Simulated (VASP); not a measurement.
Wanted: the native input for a VASP 6.6.1 run.

```
Task                   : electric field gradients
Functional             : PBE
Potentials or basis    : VASP PAW PBE potentials, release 64 (Ta_pv)
Cutoff                 : 520 eV
k mesh                 : 9 × 9 × 9
Occupations            : fermi-dirac, width 0.03 eV
Spin                   : no spin polarisation
Dipole correction      : no
Further INCAR settings : ALGO = Normal; EDIFF = 1e-08; NBANDS = 18
```

The structure of Ta lies in POSCAR:

```
Ta
1.0
    0.0000000000      3.1033627078      3.1033627078
    3.1033627078      0.0000000000      3.1033627078
    3.1033627078      3.1033627078      0.0000000000
Ta
2
Direct
    0.0000000000      0.0000000000      0.0000000000
    0.2500000000      0.2500000000      0.2500000000
```

This cell differs from its parent crystal: volume scaled by 1.05.

The input as run:

INCAR

```
PREC = Accurate
ENCUT = 520
EDIFF = 1E-8
ISMEAR = -1
SIGMA = 0.03
LREAL = F
LASPH = T
NELM = 80
ALGO = Normal
ISIF = 2
LWAVE = F
LCHARG = F
GGA = PE
LEFG = T
NBANDS = 18
```

KPOINTS

```
Automatic mesh
0
Gamma
  9 9 9
```

Potentials or basis: VASP PAW PBE potentials, release 64 (Ta_pv).

The run is started by

```sh
$ cat potpaw_PBE.64/Ta_pv/POTCAR > POTCAR
$ mpirun -np 1 vasp_std > vasp.out
```

It gave:

```yaml
Pressure: -3.2 GPa
Band_gap_on_the_k_mesh: zero (band 11 reaches 2.11 eV, above the bottom of band 12 at 1.44 eV)
```

Caveat: without QUAD_EFG the Cq values of the log hold for a quadrupole moment of 1 mb, not for the nuclei; spin-orbit coupling is left out, which moves the levels of the heavy elements.

Run time: 61 s on 1 thread of Intel Xeon 8259CL, on a shared host, peak memory 0.21 GiB.
